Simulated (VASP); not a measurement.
# P2C3 (P-3m1) in VASP: notebook, part 2 of 3

VASP 6.6.1.

## 3. Single point, PBE, collinear spin

This run uses another cell than the first one, of 15.26 Å³/atom.

INCAR

```
SYSTEM = P2C3
PREC = Accurate ; ENCUT = 600
EDIFF = 1E-6 ; ISMEAR = 0
SIGMA = 0.1 ; LREAL = .False.
LASPH = .True. ; NELM = 200
ALGO = Normal ; ISIF = 2
LWAVE = .False. ; LCHARG = .True.
ISPIN = 2 ; MAGMOM = 0 0 1 1 1
LORBIT = 11 ; GGA = PE
LELF = .True. ; LVHAR = .True.
NBANDS = 23 ; GGA_COMPAT = .False.
```

KPOINTS

```
Automatic mesh
0
Gamma
  6 6 4
  0 0 0
```

POSCAR

```
P2C3
1.0
    4.1031080600      0.0000000000      0.0000000000
   -2.0515540300      3.5533958100      0.0000000000
    0.0000000000      0.0000000000      5.2325087700
P C
2 3
Direct
    0.3333333300      0.6666666700      0.1991098700
    0.6666666700      0.3333333300      0.8008901300
    0.3333333300      0.6666666700      0.6736396600
    0.6666666700      0.3333333300      0.3263603400
    0.0000000000      0.0000000000      0.0000000000
```

Potentials or basis: VASP PAW PBE potentials, release 64 (P, C).

Run with:

```
cat potpaw_PBE.64/P/POTCAR potpaw_PBE.64/C/POTCAR > POTCAR
mpirun -np 1 vasp_std > vasp.out
```

OUTCAR:

```text
SYSTEM = P2C3
   PREC = Accurate
   ENCUT = 600
   EDIFF = 1E-6
   ISMEAR = 0
   LREAL = .False.
   LASPH = .True.
   NELM = 200
   ISIF = 2
   ISPIN = 2
   LORBIT = 11
   GGA = PE

 ion  position               nearest neighbor table
   1  0.333  0.667  0.199-   4 2.46   4 2.46   4 2.46   3 2.48
   2  0.667  0.333  0.801-   3 2.46   3 2.46   3 2.46   4 2.48
   3  0.333  0.667  0.674-   2 2.46   2 2.46   2 2.46   1 2.48
   4  0.667  0.333  0.326-   1 2.46   1 2.46   1 2.46   2 2.48
   5  0.000  0.000  0.000-

  LATTYP: Found a hexagonal cell.
 ALAT       =     4.1031080600
 C/A-ratio  =     1.2752549271

  Lattice vectors:

 A1 = (   4.1031080600,   0.0000000000,   0.0000000000)
 A2 = (  -2.0515540300,   3.5533958100,   0.0000000000)
 A3 = (   0.0000000000,   0.0000000000,   5.2325087700)

Analysis of symmetry for initial positions (statically):
=====================================================================
 Subroutine PRICEL returns:
 Original cell was already a primitive cell.

 Routine SETGRP: Setting up the symmetry group for a
 hexagonal supercell.

 Subroutine GETGRP returns: Found 12 space group operations
 (whereof 12 operations were pure point group operations)
 out of a pool of 24 trial point group operations.

The static configuration has the point symmetry D_3d.

Analysis of symmetry for dynamics (positions and initial velocities):
=====================================================================
 Subroutine PRICEL returns:
 Original cell was already a primitive cell.

 Routine SETGRP: Setting up the symmetry group for a
 hexagonal supercell.

 Subroutine GETGRP returns: Found 12 space group operations
 (whereof 12 operations were pure point group operations)
 out of a pool of 24 trial point group operations.

The dynamic configuration has the point symmetry D_3d.

Analysis of structural, dynamic, and magnetic symmetry:
=====================================================================
 Subroutine PRICEL returns:
 Original cell was already a primitive cell.

 Routine SETGRP: Setting up the symmetry group for a
 hexagonal supercell.

 Subroutine GETGRP returns: Found 12 space group operations
 (whereof 12 operations were pure point group operations)
 out of a pool of 24 trial point group operations.

The overall configuration has the point symmetry D_3d.

 Subroutine INISYM returns: Found 12 space group operations
 (whereof 12 operations are pure point group operations),
 and found     1 'primitive' translations

----------------------------------------------------------------------------------------

                                     Primitive cell

  volume of cell :      76.2898

  direct lattice vectors                    reciprocal lattice vectors
     4.103108060  0.000000000  0.000000000     0.243717686  0.140710472  0.000000000
    -2.051554030  3.553395810  0.000000000     0.000000000  0.281420943  0.000000000
     0.000000000  0.000000000  5.232508770     0.000000000  0.000000000  0.191112914

  length of vectors
     4.103108060  4.103108056  5.232508770     0.281420943  0.281420943  0.191112914

  position of ions in fractional coordinates (direct lattice)
[... 84 lines left out ...]
   EDIFF  = 0.1E-05   stopping-criterion for ELM
   LREAL  =      F    real-space projection
   EDIFFG = 0.1E-04   stopping-criterion for IOM
   NSW    =      0    number of steps for IOM
   IBRION =     -1    ionic relax: 0-MD 1-quasi-New 2-CG
   NFREE  =      0    steps in history (QN), initial steepest desc. (CG)
   ISIF   =      2    stress and relaxation
   ISYM   =      2    0-nonsym 1-usesym 2-fastsym
   POTIM  = 0.5000    time-step for ionic-motion
   TEBEG  =    0.0;   TEEND  =   0.0 temperature during run
   PSTRESS=    0.0 pullay stress
   NELECT =      22.0000    total number of electrons
   NUPDOWN=      -1.0000    fix difference up-down
   EMIN   =  10.00;   EMAX   =-10.00  energy-range for DOS
   EFERMI =   0.00;   METHOD = LEGACY
   ISMEAR =     0;   SIGMA  =   0.10  broadening in eV -4-tet -1-fermi 0-gaus
   EFERMI_NEDOS =   21; number of points for ismear=-14 and -15
   IALGO  =     38    algorithm
   IMIX   =      4    mixing-type and parameters
     AMIX     =   0.40;   BMIX     =  1.00
     AMIX_MAG =   1.60;   BMIX_MAG =  1.00
  volume/ion in A,a.u.               =      15.26       102.97
  Fermi-wavevector in a.u.,A,eV,Ry     =   1.081584  2.043897 15.916419  1.169824
  Thomas-Fermi vector in A             =   2.217604
   LORBIT       =     11    0 simple, 1 ext, 2 COOP (PROOUT), +10 PAW based schemes
   GGA     = PE    functional components
   LHFCALC =     F    Hartree Fock is set to
   AEXX    =    0.0000 exact exchange contribution
   IVDW    =     0    specifies the selected vdW correction
   LEPSILON=     F    determine dielectric tensor
   LRPA    =     F    only Hartree local field effects (RPA)
 spin polarized calculation
 Gauss-broadening in eV      SIGMA  =   0.10
  energy-cutoff  :      600.00
  volume of cell :       76.29
 maximum number of plane-waves:      2578
 NGX is ok and might be reduce to    36

 number of electron      22.0000000 magnetization       0.0008398

 Free energy of the ion-electron system (eV)
  ---------------------------------------------------
  ext. energy  EPLUGINS =         0.00000000
  ---------------------------------------------------
  free energy    TOTEN  =       -23.20948146 eV

  energy without entropy =      -23.19277383  energy(sigma->0) =      -23.20112764

 E-fermi :   3.6911     XC(G=0):  -9.9521

 val. band max:        3.6779066912   @ k =   0.3333   0.0000   0.0000
 cond. band min:       3.7265162458   @ k =   0.3333   0.3333   0.2500
 fundamental gap:      0.0486095546
 Fermi energy:         3.6911292629

 spin component 1

 k-point     1 :       0.0000    0.0000    0.0000
  band No.  band energies     occupation
      1      -9.9751      1.00000
      2      -6.1966      1.00000
      3      -4.9998      1.00000
      4      -2.9105      1.00000
      5      -0.7423      1.00000
      6       0.8064      1.00000
[... 613 lines left out ...]
     22      13.0753      0.00000
     23      16.5194      0.00000
 Fermi energy:         3.6911292629

 spin component 2

 k-point     1 :       0.0000    0.0000    0.0000
  band No.  band energies     occupation
      1      -9.9749      1.00000
      2      -6.1966      1.00000
      3      -4.9994      1.00000
      4      -2.9105      1.00000
      5      -0.7418      1.00000
      6       0.8064      1.00000
[... 613 lines left out ...]
     22      13.0754      0.00000
     23      16.5194      0.00000

------------------------ aborting loop because EDIFF is reached ----------------------------------------

  FORCE on cell =-STRESS in cart. coord.  units (eV):
  Direction    XX          YY          ZZ          XY          YZ          ZX
  --------------------------------------------------------------------------------------
  -------------------------------------------------------------------------------------
  Total      -13.2836079    -13.2836078    -10.7768716      0.0000000      0.0000000      0.0000000
  in kB     -278.9716836   -278.9716829   -226.3272172      0.0000000      0.0000000      0.0000000
  external PRESSURE =    -261.4235279 kB  Pullay stress =       0.0000000 kB

 VOLUME and BASIS-vectors are now :
 -----------------------------------------------------------------------------
  energy-cutoff  :      600.00
  volume of cell :       76.29
      direct lattice vectors                 reciprocal lattice vectors
     4.103108060  0.000000000  0.000000000     0.243717686  0.140710472  0.000000000
    -2.051554030  3.553395810  0.000000000     0.000000000  0.281420943  0.000000000
     0.000000000  0.000000000  5.232508770     0.000000000  0.000000000  0.191112914

 POSITION                                       TOTAL-FORCE (eV/Angst)
 -----------------------------------------------------------------------------------
     -0.00000      2.36893      1.04184        -0.000000      0.000000      1.743352
      2.05155      1.18447      4.19066        -0.000000      0.000000     -1.743352
     -0.00000      2.36893      3.52483         0.000000      0.000000     -0.072759
      2.05155      1.18447      1.70768        -0.000000      0.000000      0.072759
      0.00000      0.00000      0.00000         0.000000      0.000000      0.000000
 -----------------------------------------------------------------------------------
    total drift:                                0.000000     -0.000000     -0.000000

  FREE ENERGIE OF THE ION-ELECTRON SYSTEM (eV)
  ---------------------------------------------------
  free  energy   TOTEN  =       -23.2094814552 eV

  energy  without entropy=      -23.1927738300  energy(sigma->0) =      -23.20112764

 total charge

# of ion       s       p       d       tot
------------------------------------------
    1        1.150   1.055   0.000   2.205
    2        1.150   1.055   0.000   2.205
    3        1.015   1.001   0.000   2.016
    4        1.015   1.001   0.000   2.016
    5        1.036   0.974   0.000   2.011
--------------------------------------------------
tot          5.366   5.087   0.000  10.453

 magnetization (x)

# of ion       s       p       d       tot
------------------------------------------
    1        0.000  -0.000   0.000  -0.000
    2        0.000  -0.000   0.000  -0.000
    3        0.000   0.000   0.000   0.000
    4        0.000   0.000   0.000   0.000
    5        0.000   0.000   0.000   0.000
--------------------------------------------------
tot          0.000   0.000   0.000   0.000
```

Run time: 92 s. Hardware: 1 thread of Intel Xeon 8259CL, shared host; peak memory 0.29 GiB.

What came out:

- Free energy: -23.2095 eV
- Pressure: -26.1 GPa
- Largest force: 1.743 eV/Å
- Band gap on the k mesh: zero (filled and empty bands overlap)
- Net moment: 0.00 μB per cell
- Valence electrons inside the program's atomic spheres: P 2.21; C 2.02, 2.01 (each value once)

Forces on the atoms (eV/Å):
```
P    0.000  0.000  1.743
P    0.000  0.000 -1.743
C    0.000  0.000 -0.073
C    0.000  0.000  0.073
C    0.000  0.000  0.000
```

Caveat: the stress differs along the axes, from -28 to -23 GPa; forces of over 1 eV/Å act on the atoms, so gaps and moduli don't describe the material at rest.

## 4. Relaxation of cell and atoms, PBE

This run uses another cell than the first one, of 9.51 Å³/atom.

INCAR

```
SYSTEM = P2C3
  PREC = Accurate
  ENCUT = 600
  EDIFF = 1E-7
  ISMEAR = 0
  SIGMA = 0.1
  LREAL = .FALSE.
  LASPH = .TRUE.
  NELM = 120
  ALGO = Normal
  ISIF = 3
  LWAVE = .FALSE.
  LCHARG = .FALSE.
  GGA = PE
  IBRION = 2
  NSW = 100
  EDIFFG = -0.01
  GGA_COMPAT = .FALSE.
  NELMIN = 4
```

KPOINTS

```
Automatic mesh
0
G
  12 12 6
  0 0 0
```

POSCAR

```
P2C3
1.0
    2.8889925581      0.0000000000      0.0000000000
   -1.4444962791      2.5019409467      0.0000000000
    0.0000000000      0.0000000000      6.5772733277
P C
2 3
Direct
    0.3333333333      0.6666666667      0.2146545627
    0.6666666667      0.3333333333      0.7853454373
    0.3333333333      0.6666666667      0.6756924169
    0.6666666667      0.3333333333      0.3243075831
    0.0000000000      0.0000000000      0.0000000000
```

Potentials or basis: VASP PAW PBE potentials, release 64 (P, C).

Run with:

```
cat potpaw_PBE.64/P/POTCAR potpaw_PBE.64/C/POTCAR > POTCAR
mpirun -np 1 vasp_std > vasp.out
```

OUTCAR:

```text
SYSTEM = P2C3
   PREC = Accurate
   ENCUT = 600
   EDIFF = 1E-7
   ISMEAR = 0
   LREAL = .FALSE.
   LASPH = .TRUE.
   NELM = 120
   ISIF = 3
   GGA = PE
   IBRION = 2
   NSW = 100
   EDIFFG = -0.01
   NELMIN = 4

 ion  position               nearest neighbor table
   1  0.333  0.667  0.215-   4 1.82   4 1.82   4 1.82   5 2.19   5 2.19   5 2.19
   2  0.667  0.333  0.785-   3 1.82   3 1.82   3 1.82   5 2.19   5 2.19   5 2.19
   3  0.333  0.667  0.676-   2 1.82   2 1.82   2 1.82
   4  0.667  0.333  0.324-   1 1.82   1 1.82   1 1.82
   5  0.000  0.000  0.000-   1 2.19   2 2.19   2 2.19   1 2.19   2 2.19   1 2.19

  LATTYP: Found a hexagonal cell.
 ALAT       =     2.8889925581
 C/A-ratio  =     2.2766667603

  Lattice vectors:

 A1 = (   2.8889925581,   0.0000000000,   0.0000000000)
 A2 = (  -1.4444962791,   2.5019409467,   0.0000000000)
 A3 = (   0.0000000000,   0.0000000000,   6.5772733277)

Analysis of symmetry for initial positions (statically):
=====================================================================
 Subroutine PRICEL returns:
 Original cell was already a primitive cell.

 Routine SETGRP: Setting up the symmetry group for a
 hexagonal supercell.

 Subroutine GETGRP returns: Found 12 space group operations
 (whereof 12 operations were pure point group operations)
 out of a pool of 24 trial point group operations.

The static configuration has the point symmetry D_3d.

Analysis of symmetry for dynamics (positions and initial velocities):
=====================================================================
 Subroutine PRICEL returns:
 Original cell was already a primitive cell.

 Routine SETGRP: Setting up the symmetry group for a
 hexagonal supercell.

 Subroutine GETGRP returns: Found 12 space group operations
 (whereof 12 operations were pure point group operations)
 out of a pool of 24 trial point group operations.

The dynamic configuration has the point symmetry D_3d.

[... 158 lines left out ...]
  FORCE on cell =-STRESS in cart. coord.  units (eV):
  Direction    XX          YY          ZZ          XY          YZ          ZX
  --------------------------------------------------------------------------------------
  -------------------------------------------------------------------------------------
  Total       -0.6199920     -0.6199920      0.1774548      0.0000000      0.0000000     -0.0000000
  in kB      -20.8942759    -20.8942759      5.9803815      0.0000000      0.0000000     -0.0000000
  external PRESSURE =     -11.9360568 kB  Pullay stress =       0.0000000 kB
[... 98 lines left out ...]
  FREE ENERGIE OF THE ION-ELECTRON SYSTEM (eV)
  ---------------------------------------------------
  free  energy   TOTEN  =       -31.2479836306 eV

  energy  without entropy=      -31.2369435474  energy(sigma->0) =      -31.24246359

[... ionic steps 4 to 8 ...]

--------------------------------------- Ionic step        9  -------------------------------------------

 number of electron      22.0000000 magnetization

------------------------ aborting loop because EDIFF is reached ----------------------------------------
[... 73 lines left out ...]
--------------------------------------- Ionic step       11  -------------------------------------------

 number of electron      22.0000000 magnetization

 Free energy of the ion-electron system (eV)
  ---------------------------------------------------
  ext. energy  EPLUGINS =         0.00000000
  ---------------------------------------------------
  free energy    TOTEN  =       -31.24973141 eV

  energy without entropy =      -31.23901692  energy(sigma->0) =      -31.24437417

 E-fermi :   8.8611     XC(G=0): -11.9052

 val. band max:        8.8596248425   @ k =   0.5000   0.0000   0.5000
 cond. band min:       8.8634747297   @ k =   0.3333   0.2500   0.1667
 fundamental gap:      0.0038498873
 Fermi energy:         8.8610962230

 k-point     1 :       0.0000    0.0000    0.0000
  band No.  band energies     occupation
      1      -9.8871      2.00000
      2      -8.4711      2.00000
      3      -3.8945      2.00000
      4       2.5066      2.00000
      5       4.7770      2.00000
      6       6.7866      2.00000
      7       6.7866      2.00000
      8       7.1318      2.00000
      9       7.1318      2.00000
     10       8.9906      0.06701
     11       8.9906      0.06701
     12      11.1089      0.00000
     13      13.5449      0.00000
     14      13.5449      0.00000
[... 401 lines left out ...]
      2      -7.9931      2.00000
      3      -3.2249      2.00000
      4       2.2465      2.00000
      5       3.8042      2.00000
      6       4.6548      2.00000
      7       5.6625      2.00000
      8       6.0897      2.00000
      9       6.2700      2.00000
     10       7.5443      2.00000
     11       9.3242      0.00000
     12      10.4430      0.00000
     13      11.3606      0.00000
     14      14.5768      0.00000
     15      14.7752      0.00000

 [... further k-points ...]

------------------------ aborting loop because EDIFF is reached ----------------------------------------

  FORCE on cell =-STRESS in cart. coord.  units (eV):
  Direction    XX          YY          ZZ          XY          YZ          ZX
  --------------------------------------------------------------------------------------
  -------------------------------------------------------------------------------------
  Total        0.0249685      0.0249685      0.0009123     -0.0000000     -0.0000000      0.0000000
  in kB        0.8492517      0.8492517      0.0310317     -0.0000000     -0.0000000      0.0000000
  external PRESSURE =       0.5765117 kB  Pullay stress =       0.0000000 kB
[... 20 lines left out ...]
  FREE ENERGIE OF THE ION-ELECTRON SYSTEM (eV)
  ---------------------------------------------------
  free  energy   TOTEN  =       -31.2497314118 eV

  energy  without entropy=      -31.2390169210  energy(sigma->0) =      -31.24437417

 reached required accuracy - stopping structural energy minimisation
```

OSZICAR:

```text
N       E                     dE             d eps       ncg     rms          rms(c)
DAV:   1     0.754609955143E+02    0.75461E+02   -0.12226E+04  3000   0.154E+03
[... 95 lines left out ...]
       N       E                     dE             d eps       ncg     rms          rms(c)
DAV:   1    -0.312498080896E+02   -0.12854E-03   -0.41453E-02  3000   0.160E+00    0.554E-02
DAV:   2    -0.312497600411E+02    0.48048E-04   -0.64319E-04  4058   0.193E-01    0.281E-02
DAV:   3    -0.312497387145E+02    0.21327E-04   -0.12574E-04  3959   0.683E-02    0.178E-02
DAV:   4    -0.312497313210E+02    0.73935E-05   -0.36993E-05  4044   0.429E-02    0.974E-03
DAV:   5    -0.312497314184E+02   -0.97361E-07   -0.39768E-06  3819   0.150E-02    0.626E-03
DAV:   6    -0.312497314118E+02    0.66295E-08   -0.22137E-07  2859   0.308E-03
  11 F= -.31249731E+02 E0= -.31244374E+02  d E =-.141586E-03
```

Wall time 5 min (1 thread of Intel Xeon 8259CL, shared host); peak memory 0.23 GiB.

What came out:

```
Free energy                           : -31.2497 eV
Relaxed volume                        : 9.42 Å³/atom
Relaxed cell                          : a = 2.877 Å, b = 2.877 Å, c = 6.573 Å, α = 90.00°, β = 90.00°, γ = 120.00°
Space group after relaxing (to 0.1 Å) : P-3m1 (No. 164)
Energy gained by relaxing             : 1.0 meV/atom
Ionic steps                           : 11
Pressure after relaxing               : 0.1 GPa
Band gap on the k mesh                : zero (bands 11 and 12 overlap by 1.92 eV)
```

The path:
```tsv
step	energy change (eV)	largest force (eV/Å)	pressure (GPa)	volume (Å³)
1	0.0000	0.1067	-1.19	47.54
2	-0.0023	0.1217	1.35	47.05
3	-0.0030	0.0928	0.49	47.22
4	-0.0040	0.0489	0.05	47.31
5	-0.0040	0.0495	-0.03	47.33
6	-0.0044	0.0181	-0.15	47.34
7	-0.0044	0.0256	-0.24	47.35
8	-0.0046	0.0319	0.01	47.24
9	-0.0046	0.0369	0.23	47.16
10	-0.0047	0.0226	0.16	47.14
11	-0.0048	0.0014	0.06	47.10
```

Final structure:
```
CELL_PARAMETERS angstrom
2.87661 0.00000 0.00000
-1.43831 2.49122 0.00000
0.00000 0.00000 6.57314
ATOMIC_POSITIONS crystal
P 0.33333 0.66667 0.21683
P 0.66667 0.33333 0.78317
C 0.33333 0.66667 0.67308
C 0.66667 0.33333 0.32692
C 0.00000 0.00000 0.00000
```

(Continued in part 3 of 3.)

The gap in the log of VASP goes by the Fermi energy; the results here count the filled bands.